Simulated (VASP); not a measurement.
Wanted: the native input for a VASP 6.6.1 run.

* Task: single point
* Functional: LDA
* Potentials or basis: VASP PAW LDA potentials, release 64 (Cr_pv)
* Cutoff: 520 eV
* k mesh: 17 × 17 × 8
* Occupations: fermi-dirac, width 0.1 eV
* Spin: no spin polarisation
* Dipole correction: no
* Further INCAR settings: ALGO = Normal; EDIFF = 1e-07; NBANDS = 19

The structure of Cr lies in POSCAR:

```
Cr
1.0
    2.4993093034      0.0000000000      0.0000000000
   -1.2496546517      2.1644653487      0.0000000000
    0.0000000000      0.0000000000      4.4583140606
Cr
2
Direct
    0.3333333333      0.6666666667      0.2500000000
    0.6666666667      0.3333333333      0.7500000000
```

This cell differs from its parent crystal: volume scaled by 1.08.

The input as run:

INCAR

```
PREC = Accurate
ENCUT = 520
EDIFF = 1E-7
ISMEAR = -1
SIGMA = 0.1
LREAL = F
LASPH = T
NELM = 100
ALGO = Normal
ISIF = 2
LWAVE = F
LCHARG = T
GGA = CA
LELF = T
LVHAR = T
NBANDS = 19
```

KPOINTS

```
Automatic mesh
0
Gamma
  17 17 8
```

Potentials or basis: VASP PAW LDA potentials, release 64 (Cr_pv).

Launch:

```bash
$ cat potpaw_LDA.64/Cr_pv/POTCAR > POTCAR
$ mpirun -np 1 vasp_std > vasp.out
```

It gave:

- Pressure: -17.9 GPa
- Band gap on the k mesh: zero (band 12 reaches 10.92 eV, above the bottom of band 13 at 9.68 eV)

Caveat: the run has no spin polarisation.

Wall time 41 s on 1 thread of Intel(R) Xeon(R) Platinum 8488C (Sapphire Rapids), with other jobs on the host, peak memory 0.17 GiB.
